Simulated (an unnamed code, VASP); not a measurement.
SiO2 in VASP and in the unnamed code

```xyz
9
Lattice="5.0221 0.0000 0.0000 -2.5111 4.3493 0.0000 0.0000 0.0000 5.5103" Properties=species:S:1:pos:R:3 pbc="T T T"
Si    2.6280    0.0000    1.8368
Si   -1.3140    2.2759    3.6735
Si    1.1971    2.0734    0.0000
O    -0.2416    1.8029    4.8037
O     1.0705    3.2386    1.1302
O    -0.8289    3.6571    2.9670
O     1.6822    0.6922    0.7065
O     2.2694    2.5464    4.3800
O     3.5816    1.1107    2.5433
```

Alike in both runs: task single point; functional PBE; k mesh 9 × 9 × 6; occupations gaussian, width 0.02 eV; no spin polarisation.

```csv
,VASP,unnamed code
version,VASP 6.6.1,unnamed code
potentials or method,"VASP PAW PBE potentials, release 64 (Si, O)","scalar-relativistic, plane waves, PAW"
plane-wave cutoff (eV),600,420
valence electrons in the cell,48,48
```

VASP gave:

- gap on the k mesh at the Fermi level (eV): 5.68
- least direct gap on the mesh (eV): 6.02
- pressure (GPa): -0.1
- rms of the force components (eV/Å): 0.007

Q: Estimate the unnamed code's values.

A: gap on the k mesh at the Fermi level (eV): 5.68; least direct gap on the mesh (eV): 6.01; pressure (GPa): 0.0; rms of the force components (eV/Å): 0.000.

Atom by atom the forces differ by 0.007 eV/Å (rms over components).

Time and hardware:

|  | VASP | unnamed code |
| --- | --- | --- |
| wall time | not given | 7.4 s |
| run on | 1 core | 8 threads |
| processor | virtual AMD Turin | Arm Neoverse V1 |
| launch command | `mpirun -np 1 vasp_std > vasp.out` | `dft run input.yaml --threads 8 --pin off --max-ram 20480MiB --backend cpu --events-out ev --progress --plain --runs-dir out` |

Each run was timed once on a host shared with other jobs, which can slow it. A time includes anything else that the run computed. The unnamed code was a development build. These times show the scale of the cost.
